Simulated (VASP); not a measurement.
# Si5Se (P6/mmm) in VASP: a series of runs

The runs below take Si5Se through single point, relaxation of cell and atoms, with PBE.

All numbers are computed with VASP 6.6.1; they aren't measurements. Logs are shortened: lines on timing, memory, paths and dates and some standing lists are left out, and cuts for length are marked.

### Step 1. The cell of the first run

It takes space group P6/mmm (No. 191, hexagonal). Conventional cell: a = 5.047 Å, b = 5.047 Å, c = 4.558 Å, α = 90.00°, β = 90.00°, γ = 120.00°. Si (site symmetry mmm) has 8 Si at 2.52 to 2.70 Å and 4 Se at 3.40 Å within 3.5 Å. Within 3.6 Å of Si (site symmetry -6m2) lie 9 Si at 2.70 to 2.91 Å and 3 Se at 2.91 Å. Se (site symmetry 6/mmm) has 18 Si at 2.91 to 3.40 Å within 3.8 Å.

The cell was generated, and may not be a known phase.

### Step 2. Single point, PBE

File INCAR:

```
SYSTEM = Si5Se
ALGO = Normal
EDIFF = 1E-7
ENCUT = 520
GGA = PE
ISIF = 2
ISMEAR = 0
LASPH = .True.
LCHARG = .False.
LREAL = .False.
LWAVE = .False.
NBANDS = 22
NELM = 60
PREC = Accurate
SIGMA = 0.1
```

File KPOINTS:

```
k-points
0
Gamma
  12 12 10
  0 0 0
```

File POSCAR:

```
Si5Se
1.0
    5.0466509133      0.0000000027      0.0000000000
   -2.5233254590      4.3705278936      0.0000000000
    0.0000000000      0.0000000000      4.5577862333
Si Se
5 1
Direct
    0.0000000000      0.5000000000      0.5000000000
    0.3333333333      0.6666666667      0.0000000000
    0.6666666667      0.3333333333      0.0000000000
    0.5000000000      0.0000000000      0.5000000000
    0.5000000000      0.5000000000      0.5000000000
    0.0000000000      0.0000000000      0.0000000000
```

Potentials or basis: VASP PAW PBE potentials, release 64 (Si, Se).

Command:

```bash
$ cat potpaw_PBE.64/Si/POTCAR potpaw_PBE.64/Se/POTCAR > POTCAR
$ mpirun -np 1 vasp_std > vasp.out
```

OUTCAR:

```text
SYSTEM = Si5Se
   EDIFF = 1E-7
   ENCUT = 520
   GGA = PE
   ISIF = 2
   ISMEAR = 0
   LASPH = .True.
   LREAL = .False.
   NELM = 60
   PREC = Accurate

 ion  position               nearest neighbor table
   1  0.000  0.500  0.500-   4 2.52   4 2.52   5 2.52   5 2.52   2 2.70   3 2.70   2 2.70   3 2.70

   2  0.333  0.667  0.000-   1 2.70   1 2.70   4 2.70   4 2.70   5 2.70   5 2.70   3 2.91   3 2.91
                             6 2.91   6 2.91   6 2.91   3 2.91
   3  0.667  0.333  0.000-   1 2.70   1 2.70   4 2.70   4 2.70   5 2.70   5 2.70   2 2.91   2 2.91
                             6 2.91   6 2.91   6 2.91   2 2.91
   4  0.500  0.000  0.500-   1 2.52   1 2.52   5 2.52   5 2.52   2 2.70   3 2.70   3 2.70   2 2.70

   5  0.500  0.500  0.500-   1 2.52   1 2.52   4 2.52   4 2.52   2 2.70   3 2.70   3 2.70   2 2.70

   6  0.000  0.000  0.000-   2 2.91   3 2.91   3 2.91   2 2.91   3 2.91   2 2.91

  LATTYP: Found a hexagonal cell.
 ALAT       =     5.0466509133
 C/A-ratio  =     0.9031308707

  Lattice vectors:

 A1 = (   5.0466509133,   0.0000000027,   0.0000000000)
 A2 = (  -2.5233254590,   4.3705278936,   0.0000000000)
 A3 = (   0.0000000000,   0.0000000000,   4.5577862333)

Analysis of symmetry for initial positions (statically):
=====================================================================
 Subroutine PRICEL returns:
 Original cell was already a primitive cell.

 Routine SETGRP: Setting up the symmetry group for a
 hexagonal supercell.

 Subroutine GETGRP returns: Found 24 space group operations
 (whereof 24 operations were pure point group operations)
 out of a pool of 24 trial point group operations.

The static configuration has the point symmetry D_6h.

Analysis of symmetry for dynamics (positions and initial velocities):
=====================================================================
 Subroutine PRICEL returns:
 Original cell was already a primitive cell.

 Routine SETGRP: Setting up the symmetry group for a
 hexagonal supercell.

 Subroutine GETGRP returns: Found 24 space group operations
 (whereof 24 operations were pure point group operations)
 out of a pool of 24 trial point group operations.

The dynamic configuration has the point symmetry D_6h.

 Subroutine INISYM returns: Found 24 space group operations
 (whereof 24 operations are pure point group operations),
 and found     1 'primitive' translations

----------------------------------------------------------------------------------------

                                     Primitive cell

  volume of cell :     100.5289

  direct lattice vectors                    reciprocal lattice vectors
     5.046650913  0.000000003  0.000000000     0.198151213  0.114402656  0.000000000
    -2.523325459  4.370527894  0.000000000    -0.000000000  0.228805312  0.000000000
     0.000000000  0.000000000  4.557786233     0.000000000  0.000000000  0.219404761

  length of vectors
     5.046650913  5.046650913  4.557786233     0.228805312  0.228805312  0.219404761

  position of ions in fractional coordinates (direct lattice)
     0.000000000  0.500000000  0.500000000
     0.333333333  0.666666667  0.000000000
     0.666666667  0.333333333  0.000000000
     0.500000000  1.000000000  0.500000000
     0.500000000  0.500000000  0.500000000
     0.000000000  0.000000000  0.000000000

  ion indices of the primitive-cell ions
   primitive index   ion index
                 1           1
                 2           2
                 3           3
                 4           4
                 5           5
                 6           6

----------------------------------------------------------------------------------------

 KPOINTS: k-points

Automatic generation of k-mesh.
 Grid dimensions read from file:
 generate k-points for:   12   12   10

 Generating k-lattice:

  Cartesian coordinates                     Fractional coordinates (reciprocal lattice)
     0.016512601  0.009533555  0.000000000     0.083333333  0.000000000  0.000000000
    -0.000000000  0.019067109  0.000000000    -0.000000000  0.083333333  0.000000000
     0.000000000  0.000000000  0.021940476     0.000000000  0.000000000  0.100000000

  Length of vectors
     0.019067109  0.019067109  0.021940476

  Shift w.r.t. Gamma in fractional coordinates (k-lattice)
     0.000000000  0.000000000  0.000000000

 Subroutine IBZKPT returns following result:
 ===========================================

 Found    114 irreducible k-points:

 Following reciprocal coordinates:
            Coordinates               Weight
  0.000000  0.000000  0.000000      1.000000
  0.083333 -0.000000  0.000000      6.000000
  0.166667  0.000000  0.000000      6.000000
  0.250000  0.000000  0.000000      6.000000
  0.333333  0.000000  0.000000      6.000000
  0.416667 -0.000000  0.000000      6.000000
[... 16 lines left out ...]
  0.250000  0.000000  0.100000     12.000000
  0.333333  0.000000  0.100000     12.000000
 [... further k-points ...]
   k-points           NKPTS =    114   k-points in BZ     NKDIM =    114   number of bands    NBANDS=     22
   number of dos      NEDOS =    301   number of ions     NIONS =      6
   total plane-waves  NPLWV =  57600
   dimension x,y,z NGX =    40 NGY =   40 NGZ =   36
   dimension x,y,z NGXF=    80 NGYF=   80 NGZF=   72
   ions per type =               5   1
   NGX,Y,Z   is equivalent  to a cutoff of  13.18, 13.18, 13.13 a.u.
   NGXF,Y,Z  is equivalent  to a cutoff of  26.35, 26.35, 26.26 a.u.
 SYSTEM =  Si5Se
   PREC   = accura    normal or accurate (medium, high low for compatibility)
   ISTART =      0    job   : 0-new  1-cont  2-samecut
   ICHARG =      2    charge: 1-file 2-atom 10-const
   ISPIN  =      1    spin polarized calculation?
   LNONCOLLINEAR =      F non collinear calculations
   LSORBIT =      F    spin-orbit coupling
   LASPH  =      T    aspherical Exc in radial PAW
   ENCUT  =  520.0 eV  38.22 Ry    6.18 a.u.   9.38  9.38  8.47*2*pi/ulx,y,z
   NELM   =     60;   NELMIN=  2; NELMDL= -5     # of ELM steps
   EDIFF  = 0.1E-06   stopping-criterion for ELM
   LREAL  =      F    real-space projection
   EDIFFG = 0.1E-05   stopping-criterion for IOM
   NSW    =      0    number of steps for IOM
   IBRION =     -1    ionic relax: 0-MD 1-quasi-New 2-CG
   NFREE  =      0    steps in history (QN), initial steepest desc. (CG)
   ISIF   =      2    stress and relaxation
   ISYM   =      2    0-nonsym 1-usesym 2-fastsym
   POTIM  = 0.5000    time-step for ionic-motion
   TEBEG  =    0.0;   TEEND  =   0.0 temperature during run
   PSTRESS=    0.0 pullay stress
   NELECT =      26.0000    total number of electrons
   NUPDOWN=      -1.0000    fix difference up-down
   EMIN   =  10.00;   EMAX   =-10.00  energy-range for DOS
   EFERMI =   0.00;   METHOD = LEGACY
   ISMEAR =     0;   SIGMA  =   0.10  broadening in eV -4-tet -1-fermi 0-gaus
   EFERMI_NEDOS =   21; number of points for ismear=-14 and -15
   IALGO  =     38    algorithm
   IMIX   =      4    mixing-type and parameters
     AMIX     =   0.40;   BMIX     =  1.00
     AMIX_MAG =   1.60;   BMIX_MAG =  1.00
  volume/ion in A,a.u.               =      16.75       113.07
  Fermi-wavevector in a.u.,A,eV,Ry     =   1.043043  1.971066 14.802307  1.087939
  Thomas-Fermi vector in A             =   2.177735
   LORBIT       =      0    0 simple, 1 ext, 2 COOP (PROOUT), +10 PAW based schemes
   GGA     = PE    functional components
   LHFCALC =     F    Hartree Fock is set to
   AEXX    =    0.0000 exact exchange contribution
   IVDW    =     0    specifies the selected vdW correction
   LEPSILON=     F    determine dielectric tensor
   LRPA    =     F    only Hartree local field effects (RPA)
 non-spin polarized calculation
 Gauss-broadening in eV      SIGMA  =   0.10
  energy-cutoff  :      520.00
  volume of cell :      100.53
 maximum number of plane-waves:      2745
 NGX is ok and might be reduce to    40

 number of electron      26.0000000 magnetization

 Free energy of the ion-electron system (eV)
  ---------------------------------------------------
  ext. energy  EPLUGINS =         0.00000000
  ---------------------------------------------------
  free energy    TOTEN  =       -27.24833071 eV

  energy without entropy =      -27.23657668  energy(sigma->0) =      -27.24245369

 E-fermi :   7.9229     XC(G=0): -10.6463

 val. band max:        7.9207870934   @ k =   0.3333   0.0000   0.4000
 cond. band min:       7.9350223488   @ k =   0.1667   0.1667   0.0000
 fundamental gap:      0.0142352554
 Fermi energy:         7.9228883028

 k-point     1 :       0.0000    0.0000    0.0000
  band No.  band energies     occupation
      1      -6.5033      2.00000
      2      -3.1051      2.00000
      3       0.1054      2.00000
      4       1.6266      2.00000
      5       1.8457      2.00000
      6       1.8457      2.00000
[... 14 lines left out ...]
     21      12.3012      0.00000
     22      14.1338      0.00000

 k-point     2 :       0.0833   -0.0000    0.0000
  band No.  band energies     occupation
      1      -6.4589      2.00000
      2      -3.1409      2.00000
      3      -0.2213      2.00000
      4       1.6218      2.00000
      5       1.6732      2.00000
      6       1.8238      2.00000
[... 14 lines left out ...]
     21      12.5639      0.00000
     22      13.6637      0.00000

 k-point     3 :       0.1667    0.0000    0.0000
  band No.  band energies     occupation
      1      -6.3276      2.00000
      2      -3.2521      2.00000
      3      -0.8627      2.00000
      4       1.2571      2.00000
      5       1.6948      2.00000
      6       1.8123      2.00000
[... 14 lines left out ...]
     21      12.8823      0.00000
     22      13.1771      0.00000
[... 476 lines left out ...]
 k-point    23 :       0.2500    0.0000    0.1000
  band No.  band energies     occupation
      1      -6.0696      2.00000
      2      -3.4529      2.00000
      3      -1.4303      2.00000
      4       0.8083      2.00000
      5       1.0047      2.00000
      6       2.7477      2.00000
[... 14 lines left out ...]
     21      12.9005      0.00000
     22      13.9848      0.00000

 k-point    24 :       0.3333    0.0000    0.1000
  band No.  band energies     occupation
      1      -5.7991      2.00000
      2      -3.7189      2.00000
      3      -1.8984      2.00000
      4       0.7688      2.00000
      5       0.9502      2.00000
      6       3.1551      2.00000
[... 14 lines left out ...]
     21      13.1987      0.00000
     22      14.2573      0.00000

 [... further k-points ...]

------------------------ aborting loop because EDIFF is reached ----------------------------------------

  FORCE on cell =-STRESS in cart. coord.  units (eV):
  Direction    XX          YY          ZZ          XY          YZ          ZX
  --------------------------------------------------------------------------------------
  -------------------------------------------------------------------------------------
  Total       -0.0275172     -0.0275172      0.0031644      0.0000000     -0.0000000     -0.0000000
  in kB       -0.4385543     -0.4385543      0.0504330      0.0000000     -0.0000000     -0.0000000
  external PRESSURE =      -0.2755585 kB  Pullay stress =       0.0000000 kB

 VOLUME and BASIS-vectors are now :
 -----------------------------------------------------------------------------
  energy-cutoff  :      520.00
  volume of cell :      100.53
      direct lattice vectors                 reciprocal lattice vectors
     5.046650913  0.000000003  0.000000000     0.198151213  0.114402656  0.000000000
    -2.523325459  4.370527894  0.000000000    -0.000000000  0.228805312  0.000000000
     0.000000000  0.000000000  4.557786233     0.000000000  0.000000000  0.219404761

 POSITION                                       TOTAL-FORCE (eV/Angst)
 -----------------------------------------------------------------------------------
     -1.26166      2.18526      2.27889         0.000000      0.000000      0.000000
     -0.00000      2.91369      0.00000         0.000000     -0.000000      0.000000
      2.52333      1.45684      0.00000        -0.000000      0.000000      0.000000
      2.52333      0.00000      2.27889        -0.000000      0.000000      0.000000
      1.26166      2.18526      2.27889         0.000000      0.000000      0.000000
      0.00000      0.00000      0.00000         0.000000      0.000000      0.000000
 -----------------------------------------------------------------------------------
    total drift:                               -0.000000     -0.000000     -0.000000

  FREE ENERGIE OF THE ION-ELECTRON SYSTEM (eV)
  ---------------------------------------------------
  free  energy   TOTEN  =       -27.2483307066 eV

  energy  without entropy=      -27.2365766808  energy(sigma->0) =      -27.24245369
```

Run time: 7.5 min. Hardware: 1 thread of Intel Xeon 8259CL, shared host; peak memory 0.37 GiB.

What came out:

```
Free energy            : -27.2483 eV
Pressure               : 0.0 GPa
Band gap on the k mesh : zero (bands 13 and 14 overlap by 4.44 eV)
```

### Step 3. Relaxation of cell and atoms, PBE

This run uses another cell than the first one, of 17.34 Å³/atom.

File INCAR:

```
PREC = Accurate ; ENCUT = 600
EDIFF = 1E-6 ; ISMEAR = 0
SIGMA = 0.1 ; LREAL = F
LASPH = T ; NELM = 80
ALGO = Normal ; ISIF = 3
LWAVE = F ; LCHARG = F
GGA = PE ; IBRION = 2
NSW = 100 ; EDIFFG = -0.01
```

File KPOINTS:

```
regular mesh
0
Gamma
  12 12 10
```

File POSCAR:

```
Si5Se
1.0
    5.3184849100      0.0000000000      0.0000000000
   -2.6592424600      4.6059430400      0.0000000000
    0.0000000000      0.0000000000      4.2476732000
Si Se
5 1
Direct
    0.0000000000      0.5000000000      0.5000000000
    0.3333333300      0.6666666700      0.0000000000
    0.6666666700      0.3333333300      0.0000000000
    0.5000000000      0.0000000000      0.5000000000
    0.5000000000      0.5000000000      0.5000000000
    0.0000000000      0.0000000000      0.0000000000
```

Potentials or basis: VASP PAW PBE potentials, release 64 (Si, Se).

Command:

```bash
$ cat potpaw_PBE.64/Si/POTCAR potpaw_PBE.64/Se/POTCAR > POTCAR
$ mpirun -np 1 vasp_std > vasp.out
```

It took 59 min on 1 thread of Intel Xeon 8259CL, shared host; peak memory 0.42 GiB.

Results (log left out):

* Free energy: -27.2486 eV
* Relaxed volume: 16.74 Å³/atom
* Relaxed cell: a = 5.047 Å, b = 5.047 Å, c = 4.555 Å, α = 90.00°, β = 90.00°, γ = 120.00°
* Space group after relaxing (to 0.1 Å): P6/mmm (No. 191)
* Energy gained by relaxing: 25.5 meV/atom
* Ionic steps: 17
* Pressure after relaxing: 0.0 GPa
* Band gap on the k mesh: zero (bands 13 and 14 overlap by 4.44 eV)

Stress tensor (GPa, compression positive):
```
-0.01  0.00  0.00
 0.00 -0.01  0.00
 0.00  0.00  0.07
```

The path:
| step | energy change (eV) | largest force (eV/Å) | pressure (GPa) | volume (Å³) |
| --- | --- | --- | --- | --- |
| 1 | 0.0000 | 0.0000 | -2.49 | 104.05 |
| 2 | -0.0297 | 0.0000 | 0.29 | 100.04 |
| 3 | -0.0300 | 0.0000 | 0.05 | 100.36 |
| 4 | -0.0316 | 0.0000 | 0.05 | 100.32 |
| 5 | -0.0393 | 0.0000 | 0.09 | 100.19 |
| 6 | -0.0681 | 0.0000 | 0.23 | 99.90 |
| 7 | -0.1409 | 0.0000 | 0.89 | 99.17 |
| 8 | -0.0702 | 0.0000 | 4.14 | 97.17 |
| 9 | -0.1374 | 0.0000 | 1.82 | 98.51 |
| 10 | -0.1459 | 0.0000 | 1.36 | 98.81 |
| 11 | -0.1466 | 0.0000 | 1.22 | 98.90 |
| 12 | -0.1478 | 0.0000 | 1.15 | 99.04 |
| 13 | -0.1490 | 0.0000 | 0.98 | 99.33 |
| 14 | -0.1501 | 0.0000 | 0.84 | 99.50 |
| 15 | -0.1523 | 0.0000 | 0.41 | 100.00 |
| 16 | -0.1520 | 0.0000 | -0.42 | 101.02 |
| 17 | -0.1530 | 0.0000 | 0.01 | 100.47 |

Final structure:
```
CELL_PARAMETERS angstrom
5.04654 0.00000 0.00000
-2.52327 4.37043 0.00000
0.00000 0.00000 4.55530
ATOMIC_POSITIONS crystal
Si 0.00000 0.50000 0.50000
Si 0.33333 0.66667 0.00000
Si 0.66667 0.33333 0.00000
Si 0.50000 0.00000 0.50000
Si 0.50000 0.50000 0.50000
Se 0.00000 0.00000 0.00000
```

Levels at points of the mesh, in eV from the Fermi level:
```
           k point  band 10  band 11  band 12  band 13  band 14  band 15  band 16  band 17
(0.00, 0.00, 0.00)    -1.13    -0.87    -0.59    -0.33    -0.33     0.54     0.64     0.64
(0.50, 0.00, 0.00)    -2.18    -1.51    -1.08    -0.02     0.03     0.19     0.88     1.15
(0.00, 0.00, 0.50)    -3.98    -3.98    -2.71    -2.71    -2.19     1.71     2.04     5.78
(0.50, 0.00, 0.50)    -0.48    -0.11     0.06     0.78     1.01     2.45     2.56     2.90
```
